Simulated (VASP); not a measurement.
A run of VASP 6.6.1:

File INCAR:

```
PREC     = Accurate       # precision mode
ENCUT    = 500            # plane-wave cutoff, eV
EDIFF    = 1E-7           # SCF threshold, eV
ISMEAR   = 0              # smearing method
SIGMA    = 0.01           # smearing width, eV
LREAL    = F              # projectors in reciprocal space
LASPH    = T              # aspherical terms in the spheres
NELM     = 120            # most SCF steps
ALGO     = Normal         # electronic algorithm
ISIF     = 3              # what is computed and relaxed
LWAVE    = F              # write WAVECAR
LCHARG   = F              # write CHGCAR
GGA      = PE             # functional
IVDW     = 12             # dispersion correction
IBRION   = 2              # ionic algorithm
NSW      = 80             # ionic steps
EDIFFG   = -0.05          # ionic threshold
GGA_COMPAT= F            
NELMIN   = 4
```

Contents of KPOINTS:

```
Automatic mesh
0
Gamma
  6 6 4
```

POSCAR

```
SnSe2
1.0
    3.8110000000      0.0000000000      0.0000000000
   -1.9055000000      3.3004228138      0.0000000000
    0.0000000000      0.0000000000      6.1360000000
Sn Se
1 2
Direct
    0.0000000000      0.0000000000      0.0000000000
    0.3333333333      0.6666666667      0.2490000000
    0.6666666667      0.3333333333      0.7510000000
```

Potentials or basis: VASP PAW PBE potentials, release 64 (Sn_d, Se).

Launch:

```sh
$ cat potpaw_PBE.64/Sn_d/POTCAR potpaw_PBE.64/Se/POTCAR > POTCAR
$ mpirun -np 1 vasp_std > vasp.out
```

Hardware: 1 thread of Intel(R) Xeon(R) Processor (Emerald Rapids) (shared host).

**Question.** Estimate the wall time of this run.

**Answer.** Wall time 4.1 min on 1 thread of Intel(R) Xeon(R) Processor (Emerald Rapids), with other jobs on the host, peak memory 0.22 GiB. Counts: scf iterations 87, k points 24, ion steps 10.
